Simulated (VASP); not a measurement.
Write the native input for VASP 6.6.1 that does the following.

```
Task                            : G0W0 quasiparticle levels
Functional                      : PBEsol
Potentials or basis             : VASP PAW PBE potentials, release 64 (In_d_GW, P_GW)
Cutoff                          : 500 eV
k mesh                          : 4 × 4 × 4
Occupations                     : gaussian, width 0.01 eV
Spin                            : no spin polarisation
Dipole correction               : no
GW scheme                       : G0W0
GW iterations                   : 1
Cutoff of the response function : 180
Frequency points                : 96
Empty bands                     : 279
Further INCAR settings          : ALGO = EVGW0; EDIFF = 1e-08; NBANDS = 288
```

InP:

```
CELL_PARAMETERS angstrom
0.01483 2.95375 2.92287
2.95375 0.01483 2.92287
2.96858 2.96858 0.00000
ATOMIC_POSITIONS crystal
In 0.00085 0.00085 0.99915
P 0.24915 0.24915 0.25085
```

The input as run:

POSCAR

```
InP
1.0
    0.0148287764      2.9537512240      2.9228706116
    2.9537512240      0.0148287764      2.9228706116
    2.9685800004      2.9685800004      0.0000000000
In P
1 1
Direct
    0.0008528526      0.0008528526     -0.0008528526
    0.2491471474      0.2491471474      0.2508528526
```

INCAR.step1

```
  PREC = Accurate
  ENCUT = 500
  EDIFF = 1E-8
  ISMEAR = 0
  SIGMA = 0.01
  LREAL = False
  LASPH = True
  NELM = 80
  ALGO = Normal
  LWAVE = True
  LCHARG = False
  GGA = PS
```

INCAR.step2

```
  PREC = Accurate
  ENCUT = 500
  EDIFF = 1E-8
  ISMEAR = 0
  SIGMA = 0.01
  LREAL = False
  LASPH = True
  NELM = 1
  ALGO = Exact
  LWAVE = True
  LCHARG = False
  GGA = PS
  NBANDS = 288
  LOPTICS = True
  ISTART = 1
```

INCAR.step3

```
  PREC = Accurate
  ENCUT = 500
  EDIFF = 1E-8
  ISMEAR = 0
  SIGMA = 0.01
  LREAL = False
  LASPH = True
  ALGO = EVGW0
  LWAVE = False
  LCHARG = False
  GGA = PS
  NELMGW = 1
  NBANDS = 288
  ENCUTGW = 180.0
  NOMEGA = 96
  PRECFOCK = Fast
  ISTART = 1
  NBANDSGW = 17
  OMEGAMAX = 20
```

KPOINTS

```
regular mesh
0
Gamma
  4 4 4
```

Potentials or basis: VASP PAW PBE potentials, release 64 (In_d_GW, P_GW).

Command:

```bash
$ cat potpaw_PBE.64/In_d_GW/POTCAR potpaw_PBE.64/P_GW/POTCAR > POTCAR
$ cp INCAR.step1 INCAR
$ mpirun -np 1 vasp_std > vasp.out
$ cp INCAR.step2 INCAR
$ mpirun -np 1 vasp_std > vasp.out
$ cp INCAR.step3 INCAR
$ mpirun -np 1 vasp_std > vasp.out
```

It gave:

- Quasiparticle gap: 1.09 eV
- Least direct quasiparticle gap: 1.09 eV
- Band gap of the starting levels on the mesh: 0.49 eV
- Least direct gap of the starting levels on the mesh: 0.49 eV

Caveat: the k points lie up to 0.46 Å⁻¹ apart; bands, screening cutoff and mesh are small and nothing is extrapolated, so the quasiparticle values aren't converged; spin-orbit coupling is left out, which moves the levels of the heavy elements.

Run time: 19 min on 1 thread of Intel(R) Xeon(R) Platinum 8488C (Sapphire Rapids), on a shared host, peak memory 0.91 GiB.
